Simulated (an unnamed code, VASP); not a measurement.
## One calculation of FeBiO3, two programs

```
CELL_PARAMETERS angstrom
2.79110 1.61145 4.63295
-2.79110 1.61145 4.63295
0.00000 -3.22290 4.63295
ATOMIC_POSITIONS crystal
Bi 0.00000 0.00000 0.00000
Bi 0.50000 0.50000 0.50000
Fe 0.22153 0.22153 0.22153
Fe 0.72153 0.72153 0.72153
O 0.40139 0.52219 0.93599
O 0.93599 0.40139 0.52219
O 0.52219 0.93599 0.40139
O 0.43599 0.02219 0.90139
O 0.02219 0.90139 0.43599
O 0.90139 0.43599 0.02219
```

Alike in both runs: task single point; functional r2SCAN; k mesh 4 × 4 × 4; no spin polarisation.

|  | VASP | unnamed code |
| --- | --- | --- |
| version | VASP 6.6.1 | unnamed code |
| potentials or method | VASP PAW PBE potentials, release 64 (Bi_d, Fe, O) | PAW plane waves |
| plane-wave cutoff (eV) | 660 | 500 |
| occupations | methfessel-paxton of order 1, width 0.0232 eV | cold, width 0.0232 eV |
| valence electrons in the cell | 82 | 98 |

The unnamed code gave:

| Quantity | Value |
| --- | --- |
| gap on the k mesh at the Fermi level (eV) | none |
| pressure (GPa) | -14.3 |
| traceless stress, the component that is largest in VASP (GPa) | 0.25 |
| rms of the force components (eV/Å) | 0.259 |

Q: What did VASP give for the same quantities?

A: gap on the k mesh at the Fermi level (eV): none; pressure (GPa): -13.8; traceless stress, the component that is largest in VASP (GPa): 0.41; rms of the force components (eV/Å): 0.246.

VASP's potentials were made for PBE, not for r2SCAN. Atom by atom the forces differ by 0.030 eV/Å (rms over components). A gap of «none» marks a metal or a gap that the smearing closes. VASP's potentials hold 82 valence electrons a cell and the unnamed code's 98, so a difference there can come from the potentials and not from the codes. The unnamed code's warnings: structure snapped to symmetry.

Spin-orbit coupling is off throughout.

Cost of the runs:

- unnamed code: 15 s of wall time on 1 thread of an Intel Xeon 6975P-C (Granite Rapids), started by `dft run input.yaml --threads 1 --pin off --max-ram 2560MiB --backend cpu --events-out ev --progress --plain --runs-dir out`.

Each run was timed once on a host shared with other jobs, which can slow it. A time includes anything else that the run computed. The unnamed code was a development build. These times show the scale of the cost.
